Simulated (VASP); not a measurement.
# HfO2 (Fm-3m) in VASP: G0W0 quasiparticle levels with PBE

Aim: the G0W0 quasiparticle levels of HfO2 with PBE.

Program: VASP 6.6.1. These are calculated values, not measurements. Logs are shortened: lines on timing, memory, paths and dates and some standing lists are left out, and cuts for length are marked.

## (1) The cell of the first run

It takes space group Fm-3m (No. 225, cubic). Conventional cell: a = 5.058 Å, b = 5.058 Å, c = 5.058 Å, α = 90.00°, β = 90.00°, γ = 90.00°. Hf (site symmetry m-3m) has 8 O at 2.19 Å within 2.9 Å. O (site symmetry -43m) has 4 Hf at 2.19 Å and 6 O at 2.53 Å within 2.9 Å.

## (2) G0W0 quasiparticle levels, PBE

POSCAR reads:

```
HfO2
1.0
    0.0000000000      2.5291823190      2.5291823190
    2.5291823190      0.0000000000      2.5291823190
    2.5291823190      2.5291823190      0.0000000000
Hf O
1 2
Direct
    0.0000000000      0.0000000000      0.0000000000
    0.2500000000      0.2500000000      0.2500000000
    0.7500000000      0.7500000000      0.7500000000
```

INCAR.step1 reads:

```
PREC     = Accurate       # precision mode
ENCUT    = 500            # plane-wave cutoff, eV
EDIFF    = 1E-8           # SCF threshold, eV
ISMEAR   = 0              # smearing method
SIGMA    = 0.01           # smearing width, eV
LREAL    = F              # projectors in reciprocal space
LASPH    = T              # aspherical terms in the spheres
NELM     = 80             # most SCF steps
ALGO     = Normal         # electronic algorithm
LWAVE    = T              # write WAVECAR
LCHARG   = F              # write CHGCAR
GGA      = PE             # functional
```

INCAR.step2 reads:

```
PREC     = Accurate       # precision mode
ENCUT    = 500            # plane-wave cutoff, eV
EDIFF    = 1E-8           # SCF threshold, eV
ISMEAR   = 0              # smearing method
SIGMA    = 0.01           # smearing width, eV
LREAL    = F              # projectors in reciprocal space
LASPH    = T              # aspherical terms in the spheres
NELM     = 1              # most SCF steps
ALGO     = Exact          # electronic algorithm
LWAVE    = T              # write WAVECAR
LCHARG   = F              # write CHGCAR
GGA      = PE             # functional
NBANDS   = 55             # bands
LOPTICS  = T              # frequency-dependent dielectric function
ISTART   = 1
```

INCAR.step3 reads:

```
PREC     = Accurate       # precision mode
ENCUT    = 500            # plane-wave cutoff, eV
EDIFF    = 1E-8           # SCF threshold, eV
ISMEAR   = 0              # smearing method
SIGMA    = 0.01           # smearing width, eV
LREAL    = F              # projectors in reciprocal space
LASPH    = T              # aspherical terms in the spheres
ALGO     = EVGW0          # electronic algorithm
LWAVE    = F              # write WAVECAR
LCHARG   = F              # write CHGCAR
GGA      = PE             # functional
NELMGW   = 1            
NBANDS   = 55             # bands
ENCUTGW  = 150.0          # cutoff of the response function
NOMEGA   = 96             # frequency points
PRECFOCK = Fast         
ISTART   = 1            
NBANDSGW = 20           
OMEGAMAX = 20
```

KPOINTS reads:

```
regular mesh
0
Gamma
  6 6 6
```

Potentials or basis: VASP PAW PBE potentials, release 64 (Hf_sv_GW, O_GW).

On the command line:

```sh
> cat potpaw_PBE.64/Hf_sv_GW/POTCAR potpaw_PBE.64/O_GW/POTCAR > POTCAR
> cp INCAR.step1 INCAR
> mpirun -np 1 vasp_std > vasp.out
> cp INCAR.step2 INCAR
> mpirun -np 1 vasp_std > vasp.out
> cp INCAR.step3 INCAR
> mpirun -np 1 vasp_std > vasp.out
```

OUTCAR:

```text
PREC = Accurate
   ENCUT = 500
   EDIFF = 1E-8
   ISMEAR = 0
   LREAL = F
   LASPH = T
   GGA = PE
   NELMGW = 1
   ENCUTGW = 150.0
   PRECFOCK = Fast
   ISTART = 1

 ion  position               nearest neighbor table
   1  0.000  0.000  0.000-   3 2.19   3 2.19   3 2.19   2 2.19   2 2.19   2 2.19   3 2.19   2 2.19

   2  0.250  0.250  0.250-   1 2.19   1 2.19   1 2.19   1 2.19
   3  0.750  0.750  0.750-   1 2.19   1 2.19   1 2.19   1 2.19

  LATTYP: Found a face centered cubic cell.
 ALAT       =     5.0583646380

  Lattice vectors:

 A1 = (   0.0000000000,   2.5291823190,   2.5291823190)
 A2 = (   2.5291823190,   0.0000000000,   2.5291823190)
 A3 = (   2.5291823190,   2.5291823190,   0.0000000000)

Analysis of symmetry for initial positions (statically):
=====================================================================
 Subroutine PRICEL returns:
 Original cell was already a primitive cell.

 Routine SETGRP: Setting up the symmetry group for a
 face centered cubic supercell.

 Subroutine GETGRP returns: Found 48 space group operations
 (whereof 48 operations were pure point group operations)
 out of a pool of 48 trial point group operations.

The static configuration has the point symmetry O_h .

Analysis of symmetry for dynamics (positions and initial velocities):
=====================================================================
 Subroutine PRICEL returns:
 Original cell was already a primitive cell.

 Routine SETGRP: Setting up the symmetry group for a
 face centered cubic supercell.

 Subroutine GETGRP returns: Found 48 space group operations
 (whereof 48 operations were pure point group operations)
 out of a pool of 48 trial point group operations.

The dynamic configuration has the point symmetry O_h .

 Subroutine INISYM returns: Found 48 space group operations
 (whereof 48 operations are pure point group operations),
 and found     1 'primitive' translations

----------------------------------------------------------------------------------------

                                     Primitive cell

  volume of cell :      32.3572

  direct lattice vectors                    reciprocal lattice vectors
     0.000000000  2.529182319  2.529182319    -0.197692351  0.197692351  0.197692351
     2.529182319  0.000000000  2.529182319     0.197692351 -0.197692351  0.197692351
     2.529182319  2.529182319  0.000000000     0.197692351  0.197692351 -0.197692351

  length of vectors
     3.576803937  3.576803937  3.576803937     0.342413197  0.342413197  0.342413197

  position of ions in fractional coordinates (direct lattice)
     0.000000000  0.000000000  0.000000000
     0.250000000  0.250000000  0.250000000
     0.750000000  0.750000000  0.750000000

  ion indices of the primitive-cell ions
   primitive index   ion index
                 1           1
                 2           2
                 3           3

----------------------------------------------------------------------------------------

 KPOINTS: regular mesh

Automatic generation of k-mesh.
 Grid dimensions read from file:
 generate k-points for:    6    6    6

 Generating k-lattice:

  Cartesian coordinates                     Fractional coordinates (reciprocal lattice)
    -0.032948725  0.032948725  0.032948725     0.166666667  0.000000000  0.000000000
     0.032948725 -0.032948725  0.032948725     0.000000000  0.166666667  0.000000000
     0.032948725  0.032948725 -0.032948725     0.000000000  0.000000000  0.166666667

  Length of vectors
     0.057068866  0.057068866  0.057068866

  Shift w.r.t. Gamma in fractional coordinates (k-lattice)
     0.000000000  0.000000000  0.000000000

 Subroutine IBZKPT returns following result:
 ===========================================

 Found     16 irreducible k-points:

 Following reciprocal coordinates:
            Coordinates               Weight
  0.000000  0.000000  0.000000      1.000000
  0.166667  0.000000  0.000000      8.000000
  0.333333  0.000000  0.000000      8.000000
  0.500000  0.000000  0.000000      4.000000
  0.166667  0.166667  0.000000      6.000000
  0.333333  0.166667  0.000000     24.000000
[... 8 lines left out ...]
 -0.333333  0.333333  0.166667     24.000000
 -0.333333  0.500000  0.166667     12.000000
   k-points           NKPTS =     16   k-points in BZ     NKDIM =    216   number of bands    NBANDS=     55
   number of dos      NEDOS =    301   number of ions     NIONS =      3
   total plane-waves  NPLWV =  21952
   dimension x,y,z NGX =    28 NGY =   28 NGZ =   28
   dimension x,y,z NGXF=    56 NGYF=   56 NGZF=   56
   ions per type =               1   2
   NGX,Y,Z   is equivalent  to a cutoff of  13.01, 13.01, 13.01 a.u.
   NGXF,Y,Z  is equivalent  to a cutoff of  26.03, 26.03, 26.03 a.u.
 SYSTEM =  unknown system
   PREC   = accura    normal or accurate (medium, high low for compatibility)
   ISTART =      1    job   : 0-new  1-cont  2-samecut
   ICHARG =      0    charge: 1-file 2-atom 10-const
   ISPIN  =      1    spin polarized calculation?
   LNONCOLLINEAR =      F non collinear calculations
   LSORBIT =      F    spin-orbit coupling
   LASPH  =      T    aspherical Exc in radial PAW
   ENCUT  =  500.0 eV  36.75 Ry    6.06 a.u.   6.52  6.52  6.52*2*pi/ulx,y,z
   NELM   =     60;   NELMIN=  2; NELMDL=  0     # of ELM steps
   EDIFF  = 0.1E-07   stopping-criterion for ELM
   LREAL  =      F    real-space projection
   EDIFFG = 0.1E-06   stopping-criterion for IOM
   NSW    =      0    number of steps for IOM
   IBRION =     -1    ionic relax: 0-MD 1-quasi-New 2-CG
   NFREE  =      0    steps in history (QN), initial steepest desc. (CG)
   ISIF   =      0    stress and relaxation
   ISYM   =      3    0-nonsym 1-usesym 2-fastsym
   POTIM  = 0.5000    time-step for ionic-motion
   TEBEG  =    0.0;   TEEND  =   0.0 temperature during run
   PSTRESS=    0.0 pullay stress
   NELECT =      24.0000    total number of electrons
   NUPDOWN=      -1.0000    fix difference up-down
   EMIN   =  10.00;   EMAX   =-10.00  energy-range for DOS
   EFERMI =   0.00;   METHOD = LEGACY
   ISMEAR =     0;   SIGMA  =   0.01  broadening in eV -4-tet -1-fermi 0-gaus
   EFERMI_NEDOS =   21; number of points for ismear=-14 and -15
   IALGO  =     38    algorithm
   IMIX   =      4    mixing-type and parameters
     AMIX     =   0.40;   BMIX     =  1.00
     AMIX_MAG =   1.60;   BMIX_MAG =  1.00
  volume/ion in A,a.u.               =      10.79        72.79
  Fermi-wavevector in a.u.,A,eV,Ry     =   1.481910  2.800403 29.879166  2.196057
  Thomas-Fermi vector in A             =   2.595761
   LORBIT       =      0    0 simple, 1 ext, 2 COOP (PROOUT), +10 PAW based schemes
   GGA     = PE    functional components
   LHFCALC =     T    Hartree Fock is set to
   PRECFOCK=fast      Normal, Fast or Accurate (Low or Medium for compatibility)
   ENCUT4O =  -1.0   cutoff for four orbital integrals eV
   NKREDX  =     1    reduce k-point grid by
   NKREDY  =     1    reduce k-point grid by
   NKREDZ  =     1    reduce k-point grid by
   AEXX    =    1.0000 exact exchange contribution
   HFSCREEN=    0.0000 screening length (either q_TF or 0.3 A-1)
   HFSCREENC=   0.0000 screening length for correlation (either q_TF or 0.3 A-1)
   ENCUTFOCK=  -1.0 apply spherical cutoff to Coloumb kernel
   IVDW    =     0    specifies the selected vdW correction
   LEPSILON=     F    determine dielectric tensor
   LRPA    =     F    only Hartree local field effects (RPA)
   LRPAFORCE           =     F    calculate RPA forces
   ENCUTGW             = 150.0    cutoff for response function in eV
   ENCUTGWSOFT         = 120.0    soft cutoff for Coulomb kernel in GW response function in eV
   ENCUTLF             =  -1.0    cutoff for local field effects
   NELMGW              =     1    number of iterations in solving QP/BSE equation
   NELMHF              =     1    number of iterations in the inner HF iteration
   NKREDLFX            =     1    NKREDLFY  =   1   NKREDLFZ  =   1
 non-spin polarized calculation
 Gauss-broadening in eV      SIGMA  =   0.01
  energy-cutoff  :      500.00
  volume of cell :       32.36
 maximum number of plane-waves:       869
 NGX is ok and might be reduce to    28
  NGX = 16; NGY = 16; NGZ = 16
   NGX = 13   NGY = 13   NGZ = 13
 maximum number of plane-waves:       144

 QP shifts <psi_nk| G(iteration)W_0 |psi_nk>: iteration 1
 for sc-GW calculations column KS-energies equals QP-energies in previous step
 and V_xc(KS)=  KS-energies - (<T + V_ion + V_H > + <T+V_H+V_ion>^1  + <V_x>^1)

 k-point   1 :       0.0000    0.0000    0.0000
  band No.  KS-energies  QP-energies   sigma(KS)   V_xc(KS)     V^pw_x(r,r')   Z            occupation Imag(sigma)

      1     -54.0972     -54.8036     -21.9105     -20.6397     -35.0653       0.5559       2.0000       0.9335
      2     -22.5631     -24.4578     -21.8359     -19.3340     -28.0452       0.7573       2.0000       0.3080
      3     -22.5631     -24.4578     -21.8359     -19.3340     -28.0452       0.7573       2.0000       0.3080
      4     -22.5631     -24.4578     -21.8359     -19.3340     -28.0452       0.7573       2.0000       0.3080
      5     -11.7556     -13.1265     -20.5945     -18.5346     -30.3601       0.6655       2.0000       0.9044
      6      -8.6494     -10.2563     -22.8677     -20.7254     -32.0618       0.7500       2.0000       1.0083
[... 12 lines left out ...]
     19      21.2478      22.0392      -9.2914     -10.2400      -4.3020       0.8342       0.0000      -0.2517
     20      21.2478      22.0392      -9.2914     -10.2400      -4.3020       0.8342       0.0000      -0.2517

 k-point   2 :       0.1667    0.0000    0.0000
  band No.  KS-energies  QP-energies   sigma(KS)   V_xc(KS)     V^pw_x(r,r')   Z            occupation Imag(sigma)

      1     -54.0936     -54.8050     -21.9183     -20.6420     -35.0651       0.5574       2.0000       0.9420
      2     -22.6819     -24.5678     -21.7337     -19.2486     -28.0879       0.7589       2.0000       0.3777
      3     -22.5757     -24.4821     -21.8308     -19.3253     -28.0504       0.7609       2.0000       0.3163
      4     -22.5757     -24.4821     -21.8308     -19.3253     -28.0504       0.7609       2.0000       0.3163
      5     -11.3945     -12.7928     -20.8757     -18.7714     -30.4499       0.6645       2.0000       0.8884
      6      -8.9462     -10.5570     -22.6308     -20.4747     -31.8346       0.7471       2.0000       1.0121
[... 12 lines left out ...]
     19      20.4561      21.2678     -10.7988     -11.8041      -5.7082       0.8073       0.0000      -0.2393
     20      22.1766      23.1083      -9.6069     -10.7396      -4.5314       0.8226       0.0000      -0.2719

 k-point   3 :       0.3333    0.0000    0.0000
  band No.  KS-energies  QP-energies   sigma(KS)   V_xc(KS)     V^pw_x(r,r')   Z            occupation Imag(sigma)

      1     -54.0864     -54.8082     -21.9346     -20.6472     -35.0645       0.5606       2.0000       0.9582
      2     -22.9068     -24.8099     -21.5552     -19.0958     -28.1628       0.7738       2.0000       0.5012
      3     -22.6015     -24.5119     -21.8209     -19.3073     -28.0614       0.7600       2.0000       0.3326
      4     -22.6015     -24.5119     -21.8209     -19.3073     -28.0614       0.7600       2.0000       0.3326
      5     -10.7311     -12.1777     -21.3745     -19.2160     -30.7427       0.6702       2.0000       0.9022
      6      -9.3557     -10.9593     -22.3972     -20.2146     -31.4984       0.7347       2.0000       0.9756
[... 12 lines left out ...]
     19      19.3130      20.0410     -11.7173     -12.6344      -6.7929       0.7939       0.0000      -0.1815
     20      24.4790      25.5546     -10.1526     -11.4791      -4.7619       0.8109       0.0000      -0.3870
[... 265 lines left out ...]
 k-point  15 :      -0.3333    0.3333    0.1667
  band No.  KS-energies  QP-energies   sigma(KS)   V_xc(KS)     V^pw_x(r,r')   Z            occupation Imag(sigma)

      1     -54.0793     -54.8143     -21.9530     -20.6525     -35.0638       0.5651       2.0000       0.9737
      2     -22.9149     -24.8222     -21.5594     -19.0955     -28.1685       0.7741       2.0000       0.5055
      3     -22.8070     -24.7060     -21.6472     -19.1700     -28.1372       0.7666       2.0000       0.4474
      4     -22.6636     -24.5812     -21.7794     -19.2584     -28.0764       0.7607       2.0000       0.3697
      5      -9.9660     -11.5035     -22.0141     -19.8264     -31.1824       0.7028       2.0000       0.9296
      6      -9.6767     -11.2560     -22.2562     -20.0608     -31.2911       0.7194       2.0000       0.9356
[... 12 lines left out ...]
     19      20.6828      21.5422     -13.1571     -14.2190      -7.8880       0.8093       0.0000      -0.3150
     20      23.9366      25.0632     -11.5182     -12.9371      -5.9128       0.7940       0.0000      -0.4092

 k-point  16 :      -0.3333    0.5000    0.1667
  band No.  KS-energies  QP-energies   sigma(KS)   V_xc(KS)     V^pw_x(r,r')   Z            occupation Imag(sigma)

      1     -54.0781     -54.8170     -21.9565     -20.6530     -35.0637       0.5669       2.0000       0.9762
      2     -22.9546     -24.8369     -21.5196     -19.0810     -28.1933       0.7719       2.0000       0.5264
      3     -22.7802     -24.6898     -21.6779     -19.1830     -28.1229       0.7654       2.0000       0.4356
      4     -22.6922     -24.6152     -21.7583     -19.2343     -28.0806       0.7619       2.0000       0.3871
      5      -9.8898     -11.4358     -22.0714     -19.8892     -31.2917       0.7085       2.0000       0.9440
      6      -9.6600     -11.2437     -22.3052     -20.1036     -31.2572       0.7194       2.0000       0.9208
[... 12 lines left out ...]
     19      21.4011      22.2625     -13.2088     -14.2510      -7.7630       0.8266       0.0000      -0.4180
     20      21.8716      23.0629     -11.6143     -13.0990      -6.3305       0.8024       0.0000      -0.2754
```

Run time: 8.9 min. Hardware: 1 thread of Intel Xeon Platinum 8375C at 2.90GHz (Ice Lake), shared host; peak memory 0.46 GiB.

Results:

| Property | Result |
| --- | --- |
| Quasiparticle gap | 5.06 eV |
| Least direct quasiparticle gap | 5.06 eV |
| Band gap of the starting levels on the mesh | 3.81 eV |
| Least direct gap of the starting levels on the mesh | 3.81 eV |

Caveat: bands, screening cutoff and mesh are small and nothing is extrapolated, so the quasiparticle values aren't converged; spin-orbit coupling is left out, which moves the levels of the heavy elements.
